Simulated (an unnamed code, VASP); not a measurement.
**One calculation of IrO, two programs**

```xyz
2
Lattice="2.8195 0.0000 0.0000 -1.4098 2.4418 0.0000 0.0000 0.0000 2.7500" Properties=species:S:1:pos:R:3 pbc="T T T"
Ir    0.0000    0.0000    0.0000
O     1.4098    0.8139    1.3750
```

Alike in both runs: task single point; functional PBE; k mesh 6 × 6 × 6; occupations gaussian, width 0.1 eV; collinear spin.

|  | VASP | unnamed code |
| --- | --- | --- |
| version | VASP 6.6.1 | unnamed code |
| potentials or method | VASP PAW PBE potentials, release 64 (Ir, O) | scalar-relativistic, plane waves, PAW |
| plane-wave cutoff (eV) | 520 | 420 |
| valence electrons in the cell | 15 | 23 |

|  | VASP | unnamed code | unnamed code less VASP |
| --- | --- | --- | --- |
| gap on the k mesh at the Fermi level (eV) | none | none | - |
| net moment per atom (μB) | 0.00 | 0.00 | 0.000 |

A gap of «none» marks a metal or a gap that the smearing closes. VASP's potentials hold 15 valence electrons a cell and the unnamed code's 23, so a difference there can come from the potentials and not from the codes. The unnamed code's warnings: seeded moment not kept.

The k mesh is coarse, so the values compare programs but aren't converged. Spin-orbit coupling is off throughout.

Cost of the runs:

- unnamed code: 1.9 s of wall time on 1 thread of an Intel Xeon 6975P-C (Granite Rapids), started by `dft run input.yaml --threads 1 --pin off --max-ram 2560MiB --backend cpu --events-out ev --progress --plain --runs-dir out`.

Each time is that of a single run on a shared host, so it is rough. A time includes anything else that the run computed. The unnamed code was a development build. These times show the scale of the cost.
